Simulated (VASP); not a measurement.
Runs of VASP 6.6.1 on Hg. The structure is that of space group Pm-3m (No. 221), or close to it. The cells are those of the table. 

```csv
task,cell,gap on the mesh (eV),pressure (GPa)
single point,"a = 3.062 Å, 1 atom",none,(a)
single point,"a = 3.094 Å, 1 atom",none,0.1
single point,"a = 3.154 Å, 1 atom",none,-0.2
electric field gradients,"a = 3.034, b = 3.034, c = 3.217 Å, 1 atom",none,0.5
```

Alike in all rows: level PBE; potentials or basis VASP PAW PBE potentials, release 64 (Hg); no spin polarisation; k mesh 12 × 12 × 12; cutoff (eV) 520; smearing fermi-dirac 0.05 eV.

**Question.** Estimate the missing entries.

**Answer.** (a) 0.7.

Caveats: spin-orbit coupling is left out, which moves the levels of the heavy elements.

A k mesh can miss the band edges, and the runs leave out spin-orbit coupling on Hg.

A gap of «none» marks levels without a gap at the run's occupations.

Timing: 4 timed runs behind this needed 5.6 to 61 s of wall time each, on one MPI rank of Intel Xeon 6975P-C (Granite Rapids) or Intel Xeon 8259CL. Launch command: `mpirun -np 1 vasp_std > vasp.out`. The hosts were shared with other jobs.
